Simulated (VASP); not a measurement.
# TaAl2O5 (I4/m) in VASP: single point with PBE

Aim: the single point of TaAl2O5 with PBE.

Program: VASP 6.6.1. These are calculated values, not measurements. Logs are shortened: lines on timing, memory, paths and dates and some standing lists are left out, and cuts for length are marked.

## 1. The cell of the first run

It takes space group I4/m (No. 87, tetragonal). Conventional cell: a = 6.726 Å, b = 6.726 Å, c = 4.678 Å, α = 90.00°, β = 90.00°, γ = 90.00°. Within 2.7 Å of Ta (site symmetry 4/m) lie 6 O at 2.07 to 2.34 Å. Within 2.4 Å of Al (site symmetry -4) lie 4 O at 1.75 Å and 2 Al at 2.34 Å. Within 2.3 Å of O (site symmetry m) lie 2 Al at 1.75 Å and 1 Ta at 2.07 Å. O (site symmetry 4/m) has 2 Ta at 2.34 Å and 8 O at 3.12 Å within 3.2 Å.

The cell was generated, and may not be a known phase.

## 2. Single point, PBE

INCAR

```
ALGO = Normal ; EDIFF = 1E-6
ENCUT = 600 ; GGA = PE
GGA_COMPAT = False ; ISIF = 2
ISMEAR = 0 ; LASPH = True
LCHARG = True ; LELF = True
LREAL = False ; LVHAR = True
LWAVE = False ; NBANDS = 34
NELM = 120 ; PREC = Accurate
SIGMA = 0.15
```

KPOINTS

```
k-points
0
Gamma
  3 3 3
```

POSCAR

```
TaAl2O5
1.0
   -3.3628416000      3.3628416000      2.3387821435
    3.3628416000     -3.3628416000      2.3387821435
    3.3628416000      3.3628416000     -2.3387821435
Ta Al O
1 2 5
Direct
    0.0000000000      0.0000000000      0.0000000000
    0.2500000000      0.7500000000      0.5000000000
    0.7500000000      0.2500000000      0.5000000000
    0.0012899723      0.6929435134      0.6942334858
    0.6929435134      0.9987100277      0.6916535411
    0.3070564866      0.0012899723      0.3083464589
    0.9987100277      0.3070564866      0.3057665142
    0.5000000000      0.5000000000      0.0000000000
```

Potentials or basis: VASP PAW PBE potentials, release 64 (Ta_pv, Al, O).

Started as:

```bash
$ cat potpaw_PBE.64/Ta_pv/POTCAR potpaw_PBE.64/Al/POTCAR potpaw_PBE.64/O/POTCAR > POTCAR
$ mpirun -np 1 vasp_std > vasp.out
```

OUTCAR:

```text
EDIFF = 1E-6
   ENCUT = 600
   GGA = PE
   ISIF = 2
   ISMEAR = 0
   LASPH = True
   LREAL = False
   NELM = 120
   PREC = Accurate

 ion  position               nearest neighbor table
   1  0.000  0.000  0.000-   4 2.07   7 2.07   6 2.07   5 2.07   8 2.34   8 2.34
   2  0.250  0.750  0.500-   5 1.75   6 1.75   7 1.75   4 1.75   3 2.34   3 2.34
   3  0.750  0.250  0.500-   5 1.75   6 1.75   4 1.75   7 1.75   2 2.34   2 2.34
   4  0.001  0.693  0.694-   3 1.75   2 1.75   1 2.07
   5  0.693  0.999  0.692-   2 1.75   3 1.75   1 2.07
   6  0.307  0.001  0.308-   2 1.75   3 1.75   1 2.07
   7  0.999  0.307  0.306-   2 1.75   3 1.75   1 2.07
   8  0.500  0.500  0.000-   1 2.34   1 2.34

  LATTYP: Found a body centered tetragonal cell.
 ALAT       =     6.7256832000
 C/A-ratio  =     0.6954779385

  Lattice vectors:

 A1 = (  -3.3628416000,   3.3628416000,   2.3387821435)
 A2 = (   3.3628416000,  -3.3628416000,   2.3387821435)
 A3 = (   3.3628416000,   3.3628416000,  -2.3387821435)

Analysis of symmetry for initial positions (statically):
=====================================================================
 Subroutine PRICEL returns:
 Original cell was already a primitive cell.

 Routine SETGRP: Setting up the symmetry group for a
 body centered tetragonal supercell.

 Subroutine GETGRP returns: Found  8 space group operations
 (whereof  8 operations were pure point group operations)
 out of a pool of 16 trial point group operations.

The static configuration has the point symmetry C_4h.

Analysis of symmetry for dynamics (positions and initial velocities):
=====================================================================
 Subroutine PRICEL returns:
 Original cell was already a primitive cell.

 Routine SETGRP: Setting up the symmetry group for a
 body centered tetragonal supercell.

 Subroutine GETGRP returns: Found  8 space group operations
 (whereof  8 operations were pure point group operations)
 out of a pool of 16 trial point group operations.

The dynamic configuration has the point symmetry C_4h.

 Subroutine INISYM returns: Found  8 space group operations
 (whereof  8 operations are pure point group operations),
 and found     1 'primitive' translations

----------------------------------------------------------------------------------------

                                     Primitive cell

  volume of cell :     105.7944

  direct lattice vectors                    reciprocal lattice vectors
    -3.362841600  3.362841600  2.338782144     0.000000000  0.148683780  0.213786479
     3.362841600 -3.362841600  2.338782144     0.148683780  0.000000000  0.213786479
     3.362841600  3.362841600 -2.338782144     0.148683780  0.148683780  0.000000000

  length of vectors
     5.299746142  5.299746142  5.299746142     0.260406461  0.260406461  0.210270618

  position of ions in fractional coordinates (direct lattice)
     0.000000000  0.000000000  0.000000000
     0.250000000  0.750000000  0.500000000
     0.750000000  0.250000000  0.500000000
     0.001289972  0.692943513  0.694233486
     0.692943513  0.998710028  0.691653541
     0.307056487  0.001289972  0.308346459
     0.998710028  0.307056487  0.305766514
     0.500000000  0.500000000  0.000000000

  ion indices of the primitive-cell ions
   primitive index   ion index
                 1           1
                 2           2
                 3           3
                 4           4
                 5           5
                 6           6
                 7           7
                 8           8

----------------------------------------------------------------------------------------

 KPOINTS: k-points

Automatic generation of k-mesh.
 Grid dimensions read from file:
 generate k-points for:    3    3    3

 Generating k-lattice:

  Cartesian coordinates                     Fractional coordinates (reciprocal lattice)
     0.000000000  0.049561260  0.071262160     0.333333333  0.000000000 -0.000000000
     0.049561260  0.000000000  0.071262160     0.000000000  0.333333333 -0.000000000
     0.049561260  0.049561260  0.000000000     0.000000000  0.000000000  0.333333333

  Length of vectors
     0.086802154  0.086802154  0.070090206

  Shift w.r.t. Gamma in fractional coordinates (k-lattice)
     0.000000000  0.000000000  0.000000000

 Subroutine IBZKPT returns following result:
 ===========================================

 Found      6 irreducible k-points:

 Following reciprocal coordinates:
            Coordinates               Weight
  0.000000  0.000000  0.000000      1.000000
  0.333333  0.000000  0.000000      8.000000
  0.333333  0.333333  0.000000      8.000000
 -0.333333  0.333333  0.000000      4.000000
 -0.333333  0.333333  0.333333      4.000000
 -0.333333 -0.333333  0.333333      2.000000
   k-points           NKPTS =      6   k-points in BZ     NKDIM =      6   number of bands    NBANDS=     34
   number of dos      NEDOS =    301   number of ions     NIONS =      8
   total plane-waves  NPLWV =  74088
   dimension x,y,z NGX =    42 NGY =   42 NGZ =   42
   dimension x,y,z NGXF=    84 NGYF=   84 NGZF=   84
   ions per type =               1   2   5
   NGX,Y,Z   is equivalent  to a cutoff of  13.17, 13.17, 13.17 a.u.
   NGXF,Y,Z  is equivalent  to a cutoff of  26.35, 26.35, 26.35 a.u.
 SYSTEM =  unknown system
   PREC   = accura    normal or accurate (medium, high low for compatibility)
   ISTART =      0    job   : 0-new  1-cont  2-samecut
   ICHARG =      2    charge: 1-file 2-atom 10-const
   ISPIN  =      1    spin polarized calculation?
   LNONCOLLINEAR =      F non collinear calculations
   LSORBIT =      F    spin-orbit coupling
   LASPH  =      T    aspherical Exc in radial PAW
   ENCUT  =  600.0 eV  44.10 Ry    6.64 a.u.  10.58 10.58 10.58*2*pi/ulx,y,z
   NELM   =    120;   NELMIN=  2; NELMDL= -5     # of ELM steps
   EDIFF  = 0.1E-05   stopping-criterion for ELM
   LREAL  =      F    real-space projection
   EDIFFG = 0.1E-04   stopping-criterion for IOM
   NSW    =      0    number of steps for IOM
   IBRION =     -1    ionic relax: 0-MD 1-quasi-New 2-CG
   NFREE  =      0    steps in history (QN), initial steepest desc. (CG)
   ISIF   =      2    stress and relaxation
   ISYM   =      2    0-nonsym 1-usesym 2-fastsym
   POTIM  = 0.5000    time-step for ionic-motion
   TEBEG  =    0.0;   TEEND  =   0.0 temperature during run
   PSTRESS=    0.0 pullay stress
   NELECT =      47.0000    total number of electrons
   NUPDOWN=      -1.0000    fix difference up-down
   EMIN   =  10.00;   EMAX   =-10.00  energy-range for DOS
   EFERMI =   0.00;   METHOD = LEGACY
   ISMEAR =     0;   SIGMA  =   0.15  broadening in eV -4-tet -1-fermi 0-gaus
   EFERMI_NEDOS =   21; number of points for ismear=-14 and -15
   IALGO  =     38    algorithm
   IMIX   =      4    mixing-type and parameters
     AMIX     =   0.40;   BMIX     =  1.00
     AMIX_MAG =   1.60;   BMIX_MAG =  1.00
  volume/ion in A,a.u.               =      13.22        89.24
  Fermi-wavevector in a.u.,A,eV,Ry     =   1.249165  2.360580 21.230722  1.560414
  Thomas-Fermi vector in A             =   2.383218
   LORBIT       =      0    0 simple, 1 ext, 2 COOP (PROOUT), +10 PAW based schemes
   GGA     = PE    functional components
   LHFCALC =     F    Hartree Fock is set to
   AEXX    =    0.0000 exact exchange contribution
   IVDW    =     0    specifies the selected vdW correction
   LEPSILON=     F    determine dielectric tensor
   LRPA    =     F    only Hartree local field effects (RPA)
 non-spin polarized calculation
 Gauss-broadening in eV      SIGMA  =   0.15
  energy-cutoff  :      600.00
  volume of cell :      105.79
 maximum number of plane-waves:      3557
 NGX is ok and might be reduce to    42
   NGX = 21   NGY = 21   NGZ = 21

 number of electron      46.9999986 magnetization

 Free energy of the ion-electron system (eV)
  ---------------------------------------------------
  ext. energy  EPLUGINS =         0.00000000
  ---------------------------------------------------
  free energy    TOTEN  =       -62.83460909 eV

  energy without entropy =      -62.78188042  energy(sigma->0) =      -62.80824476

 E-fermi :   5.6356     XC(G=0):  -9.7405

 val. band max:        5.6043667460   @ k =  -0.3333   0.3333   0.3333
 cond. band min:       5.6363284391   @ k =   0.0000   0.0000   0.0000
 fundamental gap:      0.0319616931
 Fermi energy:         5.6355708080

 k-point     1 :       0.0000    0.0000    0.0000
  band No.  band energies     occupation
      1     -31.7662      2.00000
      2     -31.7662      2.00000
      3     -31.2887      2.00000
      4     -17.3429      2.00000
      5     -16.2825      2.00000
      6     -15.7333      2.00000
[... 26 lines left out ...]
     33      13.1501      0.00000
     34      13.4039      0.00000

 k-point     2 :       0.3333    0.0000    0.0000
  band No.  band energies     occupation
      1     -31.7665      2.00000
      2     -31.7663      2.00000
      3     -31.2952      2.00000
      4     -17.0233      2.00000
      5     -16.4412      2.00000
      6     -15.9656      2.00000
[... 26 lines left out ...]
     33      11.8811      0.00000
     34      12.4959      0.00000

 k-point     3 :       0.3333    0.3333    0.0000
  band No.  band energies     occupation
      1     -31.7668      2.00000
      2     -31.7663      2.00000
      3     -31.2952      2.00000
      4     -16.8350      2.00000
      5     -16.4737      2.00000
      6     -16.0004      2.00000
[... 26 lines left out ...]
     33      11.4094      0.00000
     34      12.6186      0.00000

 k-point     4 :      -0.3333    0.3333    0.0000
  band No.  band energies     occupation
      1     -31.7672      2.00000
      2     -31.7661      2.00000
      3     -31.2888      2.00000
      4     -17.1154      2.00000
      5     -16.1617      2.00000
      6     -16.0471      2.00000
[... 26 lines left out ...]
     33      13.0074      0.00000
     34      13.1271      0.00000

 k-point     5 :      -0.3333    0.3333    0.3333
  band No.  band energies     occupation
      1     -31.7669      2.00000
      2     -31.7668      2.00000
      3     -31.2889      2.00000
      4     -17.1290      2.00000
      5     -16.3399      2.00000
      6     -15.9426      2.00000
[... 26 lines left out ...]
     33      12.4242      0.00000
     34      13.0235      0.00000

 k-point     6 :      -0.3333   -0.3333    0.3333
  band No.  band energies     occupation
      1     -31.7666      2.00000
      2     -31.7666      2.00000
      3     -31.2953      2.00000
      4     -16.9571      2.00000
      5     -16.6725      2.00000
      6     -15.7489      2.00000
[... 26 lines left out ...]
     33      11.2966      0.00000
     34      12.1191      0.00000

------------------------ aborting loop because EDIFF is reached ----------------------------------------

  FORCE on cell =-STRESS in cart. coord.  units (eV):
  Direction    XX          YY          ZZ          XY          YZ          ZX
  --------------------------------------------------------------------------------------
  -------------------------------------------------------------------------------------
  Total       -0.1297006     -0.1297006      0.1244734      0.0000000     -0.0000000      0.0000000
  in kB       -1.9642195     -1.9642195      1.8850576      0.0000001     -0.0000000      0.0000000
  external PRESSURE =      -0.6811271 kB  Pullay stress =       0.0000000 kB

 VOLUME and BASIS-vectors are now :
 -----------------------------------------------------------------------------
  energy-cutoff  :      600.00
  volume of cell :      105.79
      direct lattice vectors                 reciprocal lattice vectors
    -3.362841600  3.362841600  2.338782144     0.000000000  0.148683780  0.213786479
     3.362841600 -3.362841600  2.338782144     0.148683780  0.000000000  0.213786479
     3.362841600  3.362841600 -2.338782144     0.148683780  0.148683780  0.000000000

 POSITION                                       TOTAL-FORCE (eV/Angst)
 -----------------------------------------------------------------------------------
      0.00000      0.00000      0.00000         0.000000     -0.000000      0.000000
      3.36284     -0.00000      1.16939         0.000000     -0.000000      0.000000
     -0.00000      3.36284      1.16939         0.000000     -0.000000      0.000000
      4.66052      0.00868     -0.00000        -0.018779     -0.007124     -0.000000
      3.35417      1.29768      2.33878         0.007124     -0.018779     -0.000000
      0.00868      2.06516      0.00000        -0.007124      0.018779      0.000000
     -1.29768      3.35417      2.33878         0.018779      0.007124      0.000000
      0.00000      0.00000      2.33878         0.000000     -0.000000      0.000000
 -----------------------------------------------------------------------------------
    total drift:                               -0.000000      0.000000      0.000000

  FREE ENERGIE OF THE ION-ELECTRON SYSTEM (eV)
  ---------------------------------------------------
  free  energy   TOTEN  =       -62.8346090927 eV

  energy  without entropy=      -62.7818804238  energy(sigma->0) =      -62.80824476
```

Wall time 30 s (1 thread of Intel Xeon 8481C, shared host); peak memory 0.26 GiB.

What came out:

* Free energy: -62.8346 eV
* Pressure: -0.1 GPa
* Largest force: 0.020 eV/Å
* Band gap on the k mesh: zero (an odd number of electrons rules out a gap without spin polarisation)

Forces on the atoms (eV/Å):
```
Ta   0.000  0.000  0.000
Al   0.000  0.000  0.000
Al   0.000  0.000  0.000
O   -0.019 -0.007  0.000
O    0.007 -0.019  0.000
O   -0.007  0.019  0.000
O    0.019  0.007  0.000
O    0.000  0.000  0.000
```

Levels at points of the mesh, in eV from the Fermi level:
| k point | band 20 | band 21 | band 22 | band 23 | band 24 | band 25 | band 26 | band 27 |
| --- | --- | --- | --- | --- | --- | --- | --- | --- |
| (0.00, 0.00, 0.00) | -4.82 | -3.74 | -3.04 | -3.04 | 0.00 | 0.00 | 0.26 | 0.61 |

Caveat: the k points lie up to 0.55 Å⁻¹ apart, too coarse for converged energies and pressures of a metal; spin-orbit coupling is left out, which moves the levels of the heavy elements; an odd number of electrons without spin polarisation forces a metal; a magnetic or distorted state may lie lower.

The gap in the log of VASP goes by the Fermi energy; the results here count the filled bands.